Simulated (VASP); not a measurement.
# PtSe2 in VASP: single point with PBE+D3(BJ)

Aim: the single point of PtSe2 with PBE+D3(BJ).

Everything below comes from runs of VASP 6.6.1. Logs are shortened: lines on timing, memory, paths and dates and some standing lists are left out, and cuts for length are marked.

**1. The cell of the first run**

The cell holds a slab with vacuum, 3 atoms: a = 3.765 Å, b = 3.765 Å, c = 24.000 Å, α = 90.00°, β = 90.00°, γ = 120.00°.

**2. Single point, PBE+D3(BJ)**

Input file INCAR:

```
PREC = Accurate
ENCUT = 400
EDIFF = 1E-6
ISMEAR = 0
SIGMA = 0.04
LREAL = F
LASPH = T
NELM = 120
ALGO = Normal
ISIF = 2
LWAVE = F
LCHARG = F
LDIPOL = T
IDIPOL = 3
DIPOL = 0.5 0.5 0.640
GGA = PE
IVDW = 12
NBANDS = 18
GGA_COMPAT = F
NELMDL = -8
```

Input file KPOINTS:

```
Automatic mesh
0
Gamma
  12 12 1
```

Input file POSCAR:

```
PtSe2
1.0
    3.7653865010      0.0000000000      0.0000000000
   -1.8826932505      3.2609203649      0.0000000000
    0.0000000000      0.0000000000     24.0000000000
Se Pt
2 1
Direct
    0.6666666667      0.3333333333      0.5858718349
    0.3333333333      0.6666666667      0.6933486371
    0.0000000000      0.0000000000      0.6395221960
```

Potentials or basis: VASP PAW PBE potentials, release 64 (Se, Pt).

Run with:

```bash
$ cat potpaw_PBE.64/Se/POTCAR potpaw_PBE.64/Pt/POTCAR > POTCAR
$ mpirun -np 1 vasp_std > vasp.out
```

OUTCAR:

```text
PREC = Accurate
   ENCUT = 400
   EDIFF = 1E-6
   ISMEAR = 0
   LREAL = F
   LASPH = T
   NELM = 120
   ISIF = 2
   GGA = PE
   IVDW = 12
   NELMDL = -8
 IVDW          = 12

 ion  position               nearest neighbor table
   1  0.667  0.333  0.586-   3 2.53   3 2.53   3 2.53
   2  0.333  0.667  0.693-   3 2.53   3 2.53   3 2.53
   3  0.000  0.000  0.640-   1 2.53   1 2.53   1 2.53   2 2.53   2 2.53   2 2.53

  LATTYP: Found a hexagonal cell.
 ALAT       =     3.7653865010
 C/A-ratio  =     6.3738476764

  Lattice vectors:

 A1 = (   3.7653865010,   0.0000000000,   0.0000000000)
 A2 = (  -1.8826932505,   3.2609203649,   0.0000000000)
 A3 = (   0.0000000000,   0.0000000000,  24.0000000000)

Analysis of symmetry for initial positions (statically):
=====================================================================
 Subroutine PRICEL returns:
 Original cell was already a primitive cell.

 Routine SETGRP: Setting up the symmetry group for a
 hexagonal supercell.

 Subroutine GETGRP returns: Found  6 space group operations
 (whereof  6 operations were pure point group operations)
 out of a pool of 24 trial point group operations.

The static configuration has the point symmetry C_3v.

Analysis of symmetry for dynamics (positions and initial velocities):
=====================================================================
 Subroutine PRICEL returns:
 Original cell was already a primitive cell.

 Routine SETGRP: Setting up the symmetry group for a
 hexagonal supercell.

 Subroutine GETGRP returns: Found  6 space group operations
 (whereof  6 operations were pure point group operations)
 out of a pool of 24 trial point group operations.

The dynamic configuration has the point symmetry C_3v.

 Subroutine INISYM returns: Found  6 space group operations
 (whereof  6 operations are pure point group operations),
 and found     1 'primitive' translations

----------------------------------------------------------------------------------------

                                     Primitive cell

  volume of cell :     294.6870

  direct lattice vectors                    reciprocal lattice vectors
     3.765386501  0.000000000  0.000000000     0.265576987  0.153330945  0.000000000
    -1.882693251  3.260920365  0.000000000     0.000000000  0.306661889  0.000000000
     0.000000000  0.000000000 24.000000000     0.000000000  0.000000000  0.041666667

  length of vectors
     3.765386501  3.765386501 24.000000000     0.306661889  0.306661889  0.041666667

  position of ions in fractional coordinates (direct lattice)
     0.666666667  0.333333333  0.585871835
     0.333333333  0.666666667  0.693348637
     0.000000000  0.000000000  0.639522196

  ion indices of the primitive-cell ions
   primitive index   ion index
                 1           1
                 2           2
                 3           3

----------------------------------------------------------------------------------------

 KPOINTS: Automatic mesh

Automatic generation of k-mesh.
 Grid dimensions read from file:
 generate k-points for:   12   12    1

 Generating k-lattice:

  Cartesian coordinates                     Fractional coordinates (reciprocal lattice)
     0.022131416  0.012777579  0.000000000     0.083333333  0.000000000  0.000000000
     0.000000000  0.025555157  0.000000000     0.000000000  0.083333333  0.000000000
     0.000000000  0.000000000  0.041666667     0.000000000  0.000000000  1.000000000

  Length of vectors
     0.025555157  0.025555157  0.041666667

  Shift w.r.t. Gamma in fractional coordinates (k-lattice)
     0.000000000  0.000000000  0.000000000

 Subroutine IBZKPT returns following result:
 ===========================================

 Found     19 irreducible k-points:

 Following reciprocal coordinates:
            Coordinates               Weight
  0.000000  0.000000  0.000000      1.000000
  0.083333  0.000000  0.000000      6.000000
  0.166667  0.000000  0.000000      6.000000
  0.250000  0.000000  0.000000      6.000000
  0.333333  0.000000  0.000000      6.000000
  0.416667 -0.000000  0.000000      6.000000
[... 11 lines left out ...]
  0.333333  0.250000  0.000000     12.000000
  0.333333  0.333333  0.000000      2.000000
   k-points           NKPTS =     19   k-points in BZ     NKDIM =     19   number of bands    NBANDS=     18
   number of dos      NEDOS =    301   number of ions     NIONS =      3
   total plane-waves  NPLWV = 125440
   dimension x,y,z NGX =    28 NGY =   28 NGZ =  160
   dimension x,y,z NGXF=    56 NGYF=   56 NGZF=  320
   ions per type =               2   1
   NGX,Y,Z   is equivalent  to a cutoff of  12.36, 12.36, 11.08 a.u.
   NGXF,Y,Z  is equivalent  to a cutoff of  24.72, 24.72, 22.17 a.u.
 SYSTEM =  unknown system
   PREC   = accura    normal or accurate (medium, high low for compatibility)
   ISTART =      0    job   : 0-new  1-cont  2-samecut
   ICHARG =      2    charge: 1-file 2-atom 10-const
   ISPIN  =      1    spin polarized calculation?
   LNONCOLLINEAR =      F non collinear calculations
   LSORBIT =      F    spin-orbit coupling
   LASPH  =      T    aspherical Exc in radial PAW
   ENCUT  =  400.0 eV  29.40 Ry    5.42 a.u.   6.14  6.14 39.14*2*pi/ulx,y,z
   NELM   =    120;   NELMIN=  2; NELMDL= -8     # of ELM steps
   EDIFF  = 0.1E-05   stopping-criterion for ELM
   LREAL  =      F    real-space projection
   EDIFFG = 0.1E-04   stopping-criterion for IOM
   NSW    =      0    number of steps for IOM
   IBRION =     -1    ionic relax: 0-MD 1-quasi-New 2-CG
   NFREE  =      0    steps in history (QN), initial steepest desc. (CG)
   ISIF   =      2    stress and relaxation
   ISYM   =      2    0-nonsym 1-usesym 2-fastsym
   POTIM  = 0.5000    time-step for ionic-motion
   TEBEG  =    0.0;   TEEND  =   0.0 temperature during run
   PSTRESS=    0.0 pullay stress
   NELECT =      22.0000    total number of electrons
   NUPDOWN=      -1.0000    fix difference up-down
   EMIN   =  10.00;   EMAX   =-10.00  energy-range for DOS
   EFERMI =   0.00;   METHOD = LEGACY
   ISMEAR =     0;   SIGMA  =   0.04  broadening in eV -4-tet -1-fermi 0-gaus
   EFERMI_NEDOS =   21; number of points for ismear=-14 and -15
   IALGO  =     38    algorithm
   IMIX   =      4    mixing-type and parameters
     AMIX     =   0.40;   BMIX     =  1.00
     AMIX_MAG =   1.60;   BMIX_MAG =  1.00
  volume/ion in A,a.u.               =      98.23       662.88
  Fermi-wavevector in a.u.,A,eV,Ry     =   0.689332  1.302649  6.465206  0.475179
  Thomas-Fermi vector in A             =   1.770387
   LORBIT       =      0    0 simple, 1 ext, 2 COOP (PROOUT), +10 PAW based schemes
   GGA     = PE    functional components
   LHFCALC =     F    Hartree Fock is set to
   AEXX    =    0.0000 exact exchange contribution
   IVDW    =    12    specifies the selected vdW correction
   LEPSILON=     F    determine dielectric tensor
   LRPA    =     F    only Hartree local field effects (RPA)
 non-spin polarized calculation
 Gauss-broadening in eV      SIGMA  =   0.04
  energy-cutoff  :      400.00
  volume of cell :      294.69
 maximum number of plane-waves:      5400
 NGX is ok and might be reduce to    28
   NGX = 13   NGY = 13   NGZ = 79

 dipolmoment           0.000000      0.000000      0.000009 electrons x Angstroem

 number of electron      21.9999996 magnetization

 dipolmoment           0.000000      0.000000     -0.000051 electrons x Angstroem

 Free energy of the ion-electron system (eV)
  ---------------------------------------------------
  ext. energy  EPLUGINS =         0.00000000
  ---------------------------------------------------
  free energy    TOTEN  =       -14.29363623 eV

  energy without entropy =      -14.29363623  energy(sigma->0) =      -14.29363623

 E-fermi :  -3.2121     XC(G=0):  -2.7656

 val. band max:       -3.4369304072   @ k =   0.1667   0.1667   0.0000
 cond. band min:      -2.0618873015   @ k =   0.2500   0.0000   0.0000
 fundamental gap:      1.3750431057
 Fermi energy:        -3.2121235505

 k-point     1 :       0.0000    0.0000    0.0000
  band No.  band energies     occupation
      1     -17.3670      2.00000
      2     -15.5454      2.00000
      3      -8.4997      2.00000
      4      -8.4997      2.00000
      5      -8.3687      2.00000
      6      -6.2243      2.00000
[... 10 lines left out ...]
     17       2.3154      0.00000
     18       2.9273      0.00000

 k-point     2 :       0.0833    0.0000    0.0000
  band No.  band energies     occupation
      1     -17.2953      2.00000
      2     -15.5537      2.00000
      3      -8.5043      2.00000
      4      -8.4541      2.00000
      5      -8.2995      2.00000
      6      -6.3262      2.00000
[... 10 lines left out ...]
     17       2.5558      0.00000
     18       3.0429      0.00000

 k-point     3 :       0.1667    0.0000    0.0000
  band No.  band energies     occupation
      1     -17.0893      2.00000
      2     -15.5780      2.00000
      3      -8.4977      2.00000
      4      -8.3310      2.00000
      5      -8.1089      2.00000
      6      -6.6948      2.00000
[... 10 lines left out ...]
     17       2.8307      0.00000
     18       3.3791      0.00000

 k-point     4 :       0.2500    0.0000    0.0000
  band No.  band energies     occupation
      1     -16.7785      2.00000
      2     -15.6158      2.00000
      3      -8.4748      2.00000
      4      -8.1762      2.00000
      5      -7.9218      2.00000
      6      -7.2072      2.00000
[... 270 lines left out ...]
      4      -8.1656      2.00000
      5      -7.7978      2.00000
      6      -7.0293      2.00000
[... 10 lines left out ...]
     17       5.0764      0.00000
     18       5.1749      0.00000

 k-point    18 :       0.3333    0.2500    0.0000
  band No.  band energies     occupation
      1     -15.8273      2.00000
      2     -15.7449      2.00000
      3      -8.8491      2.00000
      4      -8.1892      2.00000
      5      -7.8543      2.00000
      6      -6.8846      2.00000
[... 10 lines left out ...]
     17       5.1507      0.00000
     18       5.5536      0.00000

 k-point    19 :       0.3333    0.3333    0.0000
  band No.  band energies     occupation
      1     -15.7620      2.00000
      2     -15.7535      2.00000
      3      -8.6451      2.00000
      4      -8.2094      2.00000
      5      -8.2048      2.00000
      6      -6.8045      2.00000
[... 10 lines left out ...]
     17       5.3169      0.00000
     18       5.3772      0.00000

------------------------ aborting loop because EDIFF is reached ----------------------------------------

 vacuum level on the upper side and lower side of the slab       (xc-potential included)        -0.008        -0.007

 Edisp (eV)   -0.87248

 E8    (eV) :    -0.4009

  FORCE on cell =-STRESS in cart. coord.  units (eV):
  Direction    XX          YY          ZZ          XY          YZ          ZX
  --------------------------------------------------------------------------------------
  -------------------------------------------------------------------------------------
  Total      -1.05908    -1.05908     0.04142    -0.00000     0.00000     0.00000
  in kB      -5.75807    -5.75807     0.22522    -0.00000     0.00000     0.00000
  external pressure =       -3.76 kB  Pullay stress =        0.00 kB

 VOLUME and BASIS-vectors are now :
 -----------------------------------------------------------------------------
  energy-cutoff  :      400.00
  volume of cell :      294.69
      direct lattice vectors                 reciprocal lattice vectors
     3.765386501  0.000000000  0.000000000     0.265576987  0.153330945  0.000000000
    -1.882693251  3.260920365  0.000000000     0.000000000  0.306661889  0.000000000
     0.000000000  0.000000000 24.000000000     0.000000000  0.000000000  0.041666667

 POSITION                                       TOTAL-FORCE (eV/Angst)
 -----------------------------------------------------------------------------------
      1.88269      1.08697     14.06092        -0.000000      0.000000     -0.044352
     -0.00000      2.17395     16.64037         0.000000     -0.000000      0.010137
      0.00000      0.00000     15.34853        -0.000000      0.000000      0.034215
 -----------------------------------------------------------------------------------
    total drift:                                0.000000     -0.000000      0.000141

  FREE ENERGIE OF THE ION-ELECTRON SYSTEM (eV)
  ---------------------------------------------------
  free  energy   TOTEN  =       -15.1661163944 eV

  energy  without entropy=      -15.1661163944  energy(sigma->0) =      -15.16611639

 vacuum level on the upper side and lower side of the slab         2.285         2.286
```

Wall time 4.8 min (1 thread of Intel Xeon 8259CL, shared host); peak memory 0.39 GiB.

Results:

```yaml
Free_energy: -15.1661 eV
Largest_force: 0.044 eV/Å
Band_gap_on_the_k_mesh: 1.38 eV (least direct gap 1.52 eV)
Dispersion_energy_per_atom: -0.291 eV
```

Forces in eV/Å, atoms in the order of the input:
```
Se   0.000  0.000 -0.044
Se   0.000  0.000  0.010
Pt   0.000  0.000  0.034
```

Caveat: spin-orbit coupling is left out, which moves the levels of the heavy elements.
